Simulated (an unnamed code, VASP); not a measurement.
## Two plane-wave programs on BiN

INCAR

```
PREC = Accurate
ENCUT = 600
EDIFF = 1E-6
ISMEAR = -1
SIGMA = 0.15
LREAL = False
LASPH = True
NELM = 120
ALGO = Normal
ISIF = 2
LWAVE = False
LCHARG = False
GGA = PS
NBANDS = 17
GGA_COMPAT = False
```

File KPOINTS:

```
Automatic mesh
0
Gamma
  14 14 14
```

Contents of POSCAR:

```
BiN
1.0
    3.0701000000      0.0000000000      0.0000000000
    0.0000000000      3.0701000000      0.0000000000
    0.0000000000      0.0000000000      3.0701000000
Bi N
1 1
Direct
    0.0000000000      0.0000000000      0.0000000000
    0.5000000000      0.5000000000      0.5000000000
```

Input for the unnamed code:

```yaml
crystal:
  lattice:
    - [3.0701, 0.0, 0.0]
    - [0.0, 3.0701, 0.0]
    - [0.0, 0.0, 3.0701]
  atoms:
    - { symbol: Bi, position: [0.0, 0.0, 0.0] }
    - { symbol: "N", position: [0.5, 0.5, 0.5] }
basis:
  ecutwfc: 420
kpoints:
  mp_grid: { grid: [14, 14, 14] }
hamiltonian:
  xc: pbesol
scf:
  occupations: { method: fermi_dirac, width: 0.15 }
output:
  forces: true
  stress: true
  eigenvalues: true
```

Alike in both runs: task single point; functional PBEsol; k mesh 14 × 14 × 14; occupations fermi-dirac, width 0.15 eV; no spin polarisation.

|  | VASP | unnamed code |
| --- | --- | --- |
| version | VASP 6.6.1 | unnamed code |
| potentials or method | VASP PAW PBE potentials, release 64 (Bi_d, N) | scalar-relativistic, plane waves, PAW |
| plane-wave cutoff (eV) | 600 | 420 |
| valence electrons in the cell | 20 | 20 |

|  | VASP | unnamed code | unnamed code less VASP |
| --- | --- | --- | --- |
| gap on the k mesh at the Fermi level (eV) | none | none | - |
| pressure (GPa) | 10.0 | 10.0 | -0.05 |

VASP's potentials were made for PBE, not for PBEsol. A gap of «none» marks a metal or a gap that the smearing closes. With one functional, cell and mesh, what is left measures potentials, basis and numerics.

Neither program's run includes spin-orbit coupling.

Time and hardware:

- unnamed code: 4.3 s of wall time on 1 thread (processor not recorded), started by `dft run input.yaml --threads 1 --pin off --max-ram 1228MiB --backend cpu --events-out ev --progress --plain --runs-dir out`.

Each run was timed once on a host shared with other jobs, which can slow it. A run may also have computed things that aren't shown. The unnamed code was a development build.
